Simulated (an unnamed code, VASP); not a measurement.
Two plane-wave programs on AlP

```
Al P
1.0
     0.00000    2.72550    2.72550
     2.72550    0.00000    2.72550
     2.72550    2.72550    0.00000
Al P
1 1
Cartesian
  0.0450 0.0000 0.0000
  4.0882 4.0882 4.0882
```

Change from the starting cell: one atom moved.

Alike in both runs: task single point; functional PBE; k mesh 8 × 8 × 8; occupations gaussian, width 0.02 eV; no spin polarisation.

|  | VASP | unnamed code |
| --- | --- | --- |
| version | VASP 6.6.1 | unnamed code |
| potentials or method | VASP PAW PBE potentials, release 64 (Al, P), cutoff 500 eV | scalar-relativistic, plane waves, PAW |
| valence electrons in the cell | 8 | 8 |

The unnamed code gave:

- gap on the k mesh at the Fermi level (eV): 1.44
- least direct gap on the mesh (eV): 3.23
- pressure (GPa): 2.8
- traceless stress, the component that is largest in VASP (GPa): -1.59
- rms of the force components (eV/Å): 0.270

Problem. What did VASP give for the same quantities?

Solution. gap on the k mesh at the Fermi level (eV): 1.44; least direct gap on the mesh (eV): 3.22; pressure (GPa): 2.7; traceless stress, the component that is largest in VASP (GPa): -1.58; rms of the force components (eV/Å): 0.269.

Atom by atom the forces differ by 0.001 eV/Å (rms over components).

How long it took:

|  | VASP | unnamed code |
| --- | --- | --- |
| wall time | not given | 6.5 s |
| run on | 1 core | 1 thread |
| processor | Intel Xeon 8259CL | not recorded |
| launch command | `mpirun -np 1 vasp_std > vasp.out` | `dft run input.yaml --threads 1 --pin off --max-ram 1331MiB --backend cpu --events-out ev --progress --plain --runs-dir out` |

Each time is that of a single run on a shared host, so it is rough. A time includes anything else that the run computed. The unnamed code was a development build. These times show the scale of the cost.
